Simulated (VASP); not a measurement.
# Ge4BC3 (P-43m) in VASP: further runs

Runs on Ge4BC3. Level: PBE. Tasks: single point.

Everything below comes from runs of VASP 6.6.1. Logs are shortened: lines on timing, memory, paths and dates and some standing lists are left out, and cuts for length are marked.

## 1. The cell of the first run

Symmetry: P-43m, No. 215, cubic system. The conventional cell has a = 4.671 Å, b = 4.671 Å, c = 4.671 Å, α = 90.00°, β = 90.00°, γ = 90.00°. Within 2.7 Å of Ge (site symmetry 3m) lie 3 C at 2.02 Å and 1 B at 2.04 Å. B (site symmetry -43m) has 4 Ge at 2.04 Å within 2.7 Å. C (site symmetry -42m) has 4 Ge at 2.02 Å within 2.7 Å.

The cell was generated, and may not be a known phase.

## 2. Single point, PBE

INCAR reads:

```
ALGO = Normal ; EDIFF = 1E-6
ENCUT = 600 ; GGA = PE
GGA_COMPAT = F ; ISIF = 2
ISMEAR = 0 ; LASPH = T
LCHARG = F ; LREAL = F
LWAVE = F ; NBANDS = 46
NELM = 120 ; PREC = Accurate
SIGMA = 0.1
```

KPOINTS reads:

```
k-points
0
Gamma
  4 4 4
```

POSCAR reads:

```
Ge4BC3
1.0
    4.6713811098      0.0000000000      0.0000000000
    0.0000000000      4.6713811098      0.0000000000
    0.0000000000      0.0000000000      4.6713811098
Ge B C
4 1 3
Direct
    0.7482660341      0.7482660341      0.2517339659
    0.7482660341      0.2517339659      0.7482660341
    0.2517339659      0.7482660341      0.7482660341
    0.2517339659      0.2517339659      0.2517339659
    0.0000000000      0.0000000000      0.0000000000
    0.5000000000      0.5000000000      0.0000000000
    0.5000000000      0.0000000000      0.5000000000
    0.0000000000      0.5000000000      0.5000000000
```

Potentials or basis: VASP PAW PBE potentials, release 64 (Ge_d, B, C).

Command:

```console
> cat potpaw_PBE.64/Ge_d/POTCAR potpaw_PBE.64/B/POTCAR potpaw_PBE.64/C/POTCAR > POTCAR
> mpirun -np 1 vasp_std > vasp.out
```

OUTCAR:

```text
EDIFF = 1E-6
   ENCUT = 600
   GGA = PE
   ISIF = 2
   ISMEAR = 0
   LASPH = T
   LREAL = F
   NELM = 120
   PREC = Accurate

 ion  position               nearest neighbor table
   1  0.748  0.748  0.252-   6 2.02   7 2.02   8 2.02   5 2.04
   2  0.748  0.252  0.748-   6 2.02   7 2.02   8 2.02   5 2.04
   3  0.252  0.748  0.748-   6 2.02   7 2.02   8 2.02   5 2.04
   4  0.252  0.252  0.252-   6 2.02   7 2.02   8 2.02   5 2.04
   5  0.000  0.000  0.000-   1 2.04   2 2.04   3 2.04   4 2.04
   6  0.500  0.500  0.000-   1 2.02   2 2.02   3 2.02   4 2.02
   7  0.500  0.000  0.500-   1 2.02   2 2.02   3 2.02   4 2.02
   8  0.000  0.500  0.500-   1 2.02   2 2.02   3 2.02   4 2.02

  LATTYP: Found a simple cubic cell.
 ALAT       =     4.6713811098

  Lattice vectors:

 A1 = (   4.6713811098,   0.0000000000,   0.0000000000)
 A2 = (   0.0000000000,   4.6713811098,   0.0000000000)
 A3 = (   0.0000000000,   0.0000000000,   4.6713811098)

Analysis of symmetry for initial positions (statically):
=====================================================================
 Subroutine PRICEL returns:
 Original cell was already a primitive cell.

 Routine SETGRP: Setting up the symmetry group for a
 simple cubic supercell.

 Subroutine GETGRP returns: Found 24 space group operations
 (whereof 24 operations were pure point group operations)
 out of a pool of 48 trial point group operations.

The static configuration has the point symmetry T_d .

Analysis of symmetry for dynamics (positions and initial velocities):
=====================================================================
 Subroutine PRICEL returns:
 Original cell was already a primitive cell.

 Routine SETGRP: Setting up the symmetry group for a
 simple cubic supercell.

 Subroutine GETGRP returns: Found 24 space group operations
 (whereof 24 operations were pure point group operations)
 out of a pool of 48 trial point group operations.

The dynamic configuration has the point symmetry T_d .

 Subroutine INISYM returns: Found 24 space group operations
 (whereof 24 operations are pure point group operations),
 and found     1 'primitive' translations

----------------------------------------------------------------------------------------

                                     Primitive cell

  volume of cell :     101.9380

  direct lattice vectors                    reciprocal lattice vectors
     4.671381110  0.000000000  0.000000000     0.214069453  0.000000000  0.000000000
     0.000000000  4.671381110  0.000000000     0.000000000  0.214069453  0.000000000
     0.000000000  0.000000000  4.671381110     0.000000000  0.000000000  0.214069453

  length of vectors
     4.671381110  4.671381110  4.671381110     0.214069453  0.214069453  0.214069453

  position of ions in fractional coordinates (direct lattice)
     0.748266034  0.748266034  0.251733966
     0.748266034  0.251733966  0.748266034
     0.251733966  0.748266034  0.748266034
     0.251733966  0.251733966  0.251733966
     0.000000000  0.000000000  0.000000000
     0.500000000  0.500000000  0.000000000
     0.500000000  0.000000000  0.500000000
     0.000000000  0.500000000  0.500000000

  ion indices of the primitive-cell ions
   primitive index   ion index
                 1           1
                 2           2
                 3           3
                 4           4
                 5           5
                 6           6
                 7           7
                 8           8

----------------------------------------------------------------------------------------

 KPOINTS: k-points

Automatic generation of k-mesh.
 Grid dimensions read from file:
 generate k-points for:    4    4    4

 Generating k-lattice:

  Cartesian coordinates                     Fractional coordinates (reciprocal lattice)
     0.053517363  0.000000000  0.000000000     0.250000000  0.000000000  0.000000000
     0.000000000  0.053517363  0.000000000     0.000000000  0.250000000  0.000000000
     0.000000000  0.000000000  0.053517363     0.000000000  0.000000000  0.250000000

  Length of vectors
     0.053517363  0.053517363  0.053517363

  Shift w.r.t. Gamma in fractional coordinates (k-lattice)
     0.000000000  0.000000000  0.000000000

 Subroutine IBZKPT returns following result:
 ===========================================

 Found     10 irreducible k-points:

 Following reciprocal coordinates:
            Coordinates               Weight
  0.000000  0.000000  0.000000      1.000000
  0.250000  0.000000  0.000000      6.000000
  0.500000  0.000000  0.000000      3.000000
  0.250000  0.250000  0.000000     12.000000
  0.500000  0.250000  0.000000     12.000000
  0.500000  0.500000  0.000000      3.000000
  0.250000  0.250000  0.250000      8.000000
  0.500000  0.250000  0.250000     12.000000
  0.500000  0.500000  0.250000      6.000000
  0.500000  0.500000  0.500000      1.000000
   k-points           NKPTS =     10   k-points in BZ     NKDIM =     10   number of bands    NBANDS=     46
   number of dos      NEDOS =    301   number of ions     NIONS =      8
   total plane-waves  NPLWV =  64000
   dimension x,y,z NGX =    40 NGY =   40 NGZ =   40
   dimension x,y,z NGXF=    80 NGYF=   80 NGZF=   80
   ions per type =               4   1   3
   NGX,Y,Z   is equivalent  to a cutoff of  14.24, 14.24, 14.24 a.u.
   NGXF,Y,Z  is equivalent  to a cutoff of  28.47, 28.47, 28.47 a.u.
 SYSTEM =  unknown system
   PREC   = accura    normal or accurate (medium, high low for compatibility)
   ISTART =      0    job   : 0-new  1-cont  2-samecut
   ICHARG =      2    charge: 1-file 2-atom 10-const
   ISPIN  =      1    spin polarized calculation?
   LNONCOLLINEAR =      F non collinear calculations
   LSORBIT =      F    spin-orbit coupling
   LASPH  =      T    aspherical Exc in radial PAW
   ENCUT  =  600.0 eV  44.10 Ry    6.64 a.u.   9.33  9.33  9.33*2*pi/ulx,y,z
   NELM   =    120;   NELMIN=  2; NELMDL= -5     # of ELM steps
   EDIFF  = 0.1E-05   stopping-criterion for ELM
   LREAL  =      F    real-space projection
   EDIFFG = 0.1E-04   stopping-criterion for IOM
   NSW    =      0    number of steps for IOM
   IBRION =     -1    ionic relax: 0-MD 1-quasi-New 2-CG
   NFREE  =      0    steps in history (QN), initial steepest desc. (CG)
   ISIF   =      2    stress and relaxation
   ISYM   =      2    0-nonsym 1-usesym 2-fastsym
   POTIM  = 0.5000    time-step for ionic-motion
   TEBEG  =    0.0;   TEEND  =   0.0 temperature during run
   PSTRESS=    0.0 pullay stress
   NELECT =      71.0000    total number of electrons
   NUPDOWN=      -1.0000    fix difference up-down
   EMIN   =  10.00;   EMAX   =-10.00  energy-range for DOS
   EFERMI =   0.00;   METHOD = LEGACY
   ISMEAR =     0;   SIGMA  =   0.10  broadening in eV -4-tet -1-fermi 0-gaus
   EFERMI_NEDOS =   21; number of points for ismear=-14 and -15
   IALGO  =     38    algorithm
   IMIX   =      4    mixing-type and parameters
     AMIX     =   0.40;   BMIX     =  1.00
     AMIX_MAG =   1.60;   BMIX_MAG =  1.00
  volume/ion in A,a.u.               =      12.74        85.99
  Fermi-wavevector in a.u.,A,eV,Ry     =   1.451161  2.742297 28.652083  2.105869
  Thomas-Fermi vector in A             =   2.568690
   LORBIT       =      0    0 simple, 1 ext, 2 COOP (PROOUT), +10 PAW based schemes
   GGA     = PE    functional components
   LHFCALC =     F    Hartree Fock is set to
   AEXX    =    0.0000 exact exchange contribution
   IVDW    =     0    specifies the selected vdW correction
   LEPSILON=     F    determine dielectric tensor
   LRPA    =     F    only Hartree local field effects (RPA)
 non-spin polarized calculation
 Gauss-broadening in eV      SIGMA  =   0.10
  energy-cutoff  :      600.00
  volume of cell :      101.94
 maximum number of plane-waves:      3448
 NGX is ok and might be reduce to    40
   NGX = 19   NGY = 19   NGZ = 19

 number of electron      70.9999997 magnetization

 Free energy of the ion-electron system (eV)
  ---------------------------------------------------
  ext. energy  EPLUGINS =         0.00000000
  ---------------------------------------------------
  free energy    TOTEN  =       -48.36587981 eV

  energy without entropy =      -48.34093707  energy(sigma->0) =      -48.35340844

 E-fermi :   5.9553     XC(G=0): -11.3471

 val. band max:        5.9292446767   @ k =   0.2500   0.0000   0.0000
 cond. band min:       5.9813851490   @ k =   0.2500   0.2500   0.2500
 fundamental gap:      0.0521404723
 Fermi energy:         5.9552600293

 k-point     1 :       0.0000    0.0000    0.0000
  band No.  band energies     occupation
      1     -17.9085      2.00000
      2     -17.9085      2.00000
      3     -17.8779      2.00000
      4     -17.8595      2.00000
      5     -17.8595      2.00000
      6     -17.8595      2.00000
[... 38 lines left out ...]
     45      12.1702      0.00000
     46      12.1702      0.00000

 k-point     2 :       0.2500    0.0000    0.0000
  band No.  band energies     occupation
      1     -17.9003      2.00000
      2     -17.8962      2.00000
      3     -17.8717      2.00000
      4     -17.8619      2.00000
      5     -17.8503      2.00000
      6     -17.8503      2.00000
[... 38 lines left out ...]
     45      13.2793      0.00000
     46      13.2793      0.00000

 k-point     3 :       0.5000    0.0000    0.0000
  band No.  band energies     occupation
      1     -17.8846      2.00000
      2     -17.8819      2.00000
      3     -17.8779      2.00000
      4     -17.8465      2.00000
      5     -17.8318      2.00000
      6     -17.8318      2.00000
[... 38 lines left out ...]
     45      14.2325      0.00000
     46      14.8864      0.00000

 k-point     4 :       0.2500    0.2500    0.0000
  band No.  band energies     occupation
      1     -17.8908      2.00000
      2     -17.8890      2.00000
      3     -17.8680      2.00000
      4     -17.8554      2.00000
      5     -17.8496      2.00000
      6     -17.8456      2.00000
[... 38 lines left out ...]
     45      12.7969      0.00000
     46      13.9210      0.00000

 k-point     5 :       0.5000    0.2500    0.0000
  band No.  band energies     occupation
      1     -17.8774      2.00000
      2     -17.8749      2.00000
      3     -17.8740      2.00000
      4     -17.8442      2.00000
      5     -17.8372      2.00000
      6     -17.8358      2.00000
[... 38 lines left out ...]
     45      13.6996      0.00000
     46      14.1399      0.00000

 k-point     6 :       0.5000    0.5000    0.0000
  band No.  band energies     occupation
      1     -17.8691      2.00000
      2     -17.8691      2.00000
      3     -17.8670      2.00000
      4     -17.8398      2.00000
      5     -17.8398      2.00000
      6     -17.8372      2.00000
[... 38 lines left out ...]
     45      13.9490      0.00000
     46      13.9493      0.00000

 k-point     7 :       0.2500    0.2500    0.2500
  band No.  band energies     occupation
      1     -17.8838      2.00000
      2     -17.8838      2.00000
      3     -17.8672      2.00000
      4     -17.8506      2.00000
      5     -17.8458      2.00000
      6     -17.8458      2.00000
[... 38 lines left out ...]
     45      13.1682      0.00000
     46      14.4982      0.00000

 k-point     8 :       0.5000    0.2500    0.2500
  band No.  band energies     occupation
      1     -17.8742      2.00000
      2     -17.8733      2.00000
      3     -17.8713      2.00000
      4     -17.8423      2.00000
      5     -17.8414      2.00000
      6     -17.8398      2.00000
[... 38 lines left out ...]
     45      14.1019      0.00000
     46      14.2175      0.00000

 k-point     9 :       0.5000    0.5000    0.2500
  band No.  band energies     occupation
      1     -17.8704      2.00000
      2     -17.8704      2.00000
      3     -17.8694      2.00000
      4     -17.8431      2.00000
      5     -17.8431      2.00000
      6     -17.8402      2.00000
[... 38 lines left out ...]
     45      13.4851      0.00000
     46      13.5673      0.00000

 k-point    10 :       0.5000    0.5000    0.5000
  band No.  band energies     occupation
      1     -17.8717      2.00000
      2     -17.8717      2.00000
      3     -17.8717      2.00000
      4     -17.8462      2.00000
      5     -17.8462      2.00000
      6     -17.8462      2.00000
[... 38 lines left out ...]
     45      13.0654      0.00000
     46      13.0777      0.00000

------------------------ aborting loop because EDIFF is reached ----------------------------------------

  FORCE on cell =-STRESS in cart. coord.  units (eV):
  Direction    XX          YY          ZZ          XY          YZ          ZX
  --------------------------------------------------------------------------------------
  -------------------------------------------------------------------------------------
  Total        0.0352166      0.0352166      0.0352166      0.0000000      0.0000000     -0.0000000
  in kB        0.5535061      0.5535061      0.5535061      0.0000000      0.0000000     -0.0000000
  external PRESSURE =       0.5535061 kB  Pullay stress =       0.0000000 kB

 VOLUME and BASIS-vectors are now :
 -----------------------------------------------------------------------------
  energy-cutoff  :      600.00
  volume of cell :      101.94
      direct lattice vectors                 reciprocal lattice vectors
     4.671381110  0.000000000  0.000000000     0.214069453  0.000000000  0.000000000
     0.000000000  4.671381110  0.000000000     0.000000000  0.214069453  0.000000000
     0.000000000  0.000000000  4.671381110     0.000000000  0.000000000  0.214069453

 POSITION                                       TOTAL-FORCE (eV/Angst)
 -----------------------------------------------------------------------------------
      3.49544      3.49544      1.17595        -0.004116     -0.004116      0.004116
      3.49544      1.17595      3.49544        -0.004116      0.004116     -0.004116
      1.17595      3.49544      3.49544         0.004116     -0.004116     -0.004116
      1.17595      1.17595      1.17595         0.004116      0.004116      0.004116
      0.00000      0.00000      0.00000        -0.000000      0.000000     -0.000000
      2.33569      2.33569      0.00000        -0.000000      0.000000     -0.000000
      2.33569      0.00000      2.33569        -0.000000     -0.000000     -0.000000
      0.00000      2.33569      2.33569        -0.000000      0.000000     -0.000000
 -----------------------------------------------------------------------------------
    total drift:                                0.000000      0.000000      0.000000

  FREE ENERGIE OF THE ION-ELECTRON SYSTEM (eV)
  ---------------------------------------------------
  free  energy   TOTEN  =       -48.3658798078 eV

  energy  without entropy=      -48.3409370688  energy(sigma->0) =      -48.35340844
```

Run time: 85 s. Hardware: 1 thread of Intel Xeon (Emerald Rapids), shared host; peak memory 0.26 GiB.

What came out:

```
Free energy            : -48.3659 eV
Pressure               : 0.1 GPa
Largest force          : 0.007 eV/Å
Band gap on the k mesh : zero (an odd number of electrons rules out a gap without spin polarisation)
```

Forces in eV/Å, atoms in the order of the input:
```
Ge  -0.004 -0.004  0.004
Ge  -0.004  0.004 -0.004
Ge   0.004 -0.004 -0.004
Ge   0.004  0.004  0.004
B    0.000  0.000  0.000
C    0.000  0.000  0.000
C    0.000  0.000  0.000
C    0.000  0.000  0.000
```

Caveat: an odd number of electrons without spin polarisation forces a metal; a magnetic or distorted state may lie lower.

(Continued in part 2 of 2.)

The gap in the log of VASP goes by the Fermi energy; the results here count the filled bands.